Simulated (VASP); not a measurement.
Sn32O31 (a cell with a defect), 63 atoms in the cell. The cell holds a defect, 63 atoms: a = 10.785 Å, b = 10.785 Å, c = 13.184 Å, α = 108.46°, β = 108.46°, γ = 103.05°. 

| Quantity | Value |
| --- | --- |
| Program | VASP 6.6.1 |
| Task | single point |
| Functional | PBE |
| Potentials or basis | VASP PAW PBE potentials, release 64 (Sn_d, O) |
| Cutoff | 520 eV |
| k mesh | 1 × 1 × 1 |
| Occupations | gaussian, width 0.05 eV |
| Spin | collinear spin, zero start |
| Dipole correction | no |
| Further INCAR settings | LREAL = Auto; ALGO = Normal; EDIFF = 1e-06; NBANDS = 358 |

Potentials or basis: VASP PAW PBE potentials, release 64 (Sn_d, O).

Launch:

```bash
$ cat potpaw_PBE.64/Sn_d/POTCAR potpaw_PBE.64/O/POTCAR > POTCAR
$ mpirun -np 1 vasp_gam > vasp.out
```

Hardware: 1 × NVIDIA H100 80GB with 1 thread of AMD EPYC 7R13 Processor (Zen 3), on a shared host.

Task: How long does it take, and how much memory?

Result: It took 4.5 min on 1 × NVIDIA H100 80GB with 1 thread of AMD EPYC 7R13 Processor (Zen 3), on a shared host, peak memory 2.2 GiB. Counts: scf iterations 19, k points 1.
